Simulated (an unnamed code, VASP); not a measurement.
**ZrS: VASP beside the unnamed code**

Contents of INCAR:

```
ALGO     = Normal         # electronic algorithm
EDIFF    = 1E-7           # SCF threshold, eV
ENCUT    = 520            # plane-wave cutoff, eV
GGA      = PS             # functional
ISIF     = 2              # what is computed and relaxed
ISMEAR   = 0              # smearing method
LASPH    = T              # aspherical terms in the spheres
LCHARG   = F              # write CHGCAR
LREAL    = F              # projectors in reciprocal space
LWAVE    = F              # write WAVECAR
NBANDS   = 16             # bands
NELM     = 60             # most SCF steps
PREC     = Accurate       # precision mode
SIGMA    = 0.15           # smearing width, eV
```

Contents of KPOINTS:

```
k-points
0
Gamma
  16 16 16
```

The input POSCAR:

```
ZrS
1.0
    0.0000000000      2.5593750000      2.6250000000
    2.6250000000      0.0000000000      2.6250000000
    2.6250000000      2.5593750000      0.0000000000
Zr S
1 1
Direct
    0.0000000000      0.0000000000      0.0000000000
    0.5000000000      0.5000000000      0.5000000000
```

Input for the unnamed code:

```yaml
crystal:
  lattice:
    - [0.0, 2.559375, 2.625]
    - [2.625, 0.0, 2.625]
    - [2.625, 2.559375, 0.0]
  atoms:
    - { symbol: Zr, position: [0.0, 0.0, 0.0] }
    - { symbol: S, position: [0.5, 0.5, 0.5] }
basis:
  ecutwfc: 420
kpoints:
  mp_grid: { grid: [16, 16, 16] }
hamiltonian:
  xc: pbesol
scf:
  occupations: { method: gaussian, width: 0.15 }
output:
  forces: true
  stress: true
  eigenvalues: true
```

Change from the starting cell: strain -0.0250 x Voigt [0, 1, 0, 0, 0, 0], atoms carried along.

Alike in both runs: task single point; functional PBEsol; k mesh 16 × 16 × 16; occupations gaussian, width 0.15 eV; no spin polarisation.

|  | VASP | unnamed code |
| --- | --- | --- |
| version | VASP 6.6.1 | unnamed code |
| potentials or method | VASP PAW PBE potentials, release 64 (Zr_sv, S) | scalar-relativistic, plane waves, PAW |
| plane-wave cutoff (eV) | 520 | 420 |
| valence electrons in the cell | 18 | 18 |

The unnamed code gave:

```
gap on the k mesh at the Fermi level (eV)                     : none
pressure (GPa)                                                : -3.0
traceless stress, the component that is largest in VASP (GPa) : 4.95
```

**Question.** Which values does VASP return?

**Answer.** gap on the k mesh at the Fermi level (eV): none; pressure (GPa): -2.8; traceless stress, the component that is largest in VASP (GPa): 4.98.

VASP's potentials were made for PBE, not for PBEsol. A gap of «none» marks a metal or a gap that the smearing closes.

Time and hardware:

|  | VASP | unnamed code |
| --- | --- | --- |
| wall time | not given | 27 s |
| run on | 1 core | 1 thread |
| processor | Intel Xeon 6975P-C (Granite Rapids) | Intel Xeon at 2.5 GHz (Skylake/Cascade Lake) |
| launch command | `mpirun -np 1 vasp_std > vasp.out` | `dft run input.yaml --threads 1 --pin off --max-ram 2560MiB --backend cpu --events-out ev --progress --plain --runs-dir out` |

Each run was timed once on a shared host, so it is rough. A run may also have computed things that aren't shown. The unnamed code was a development build.
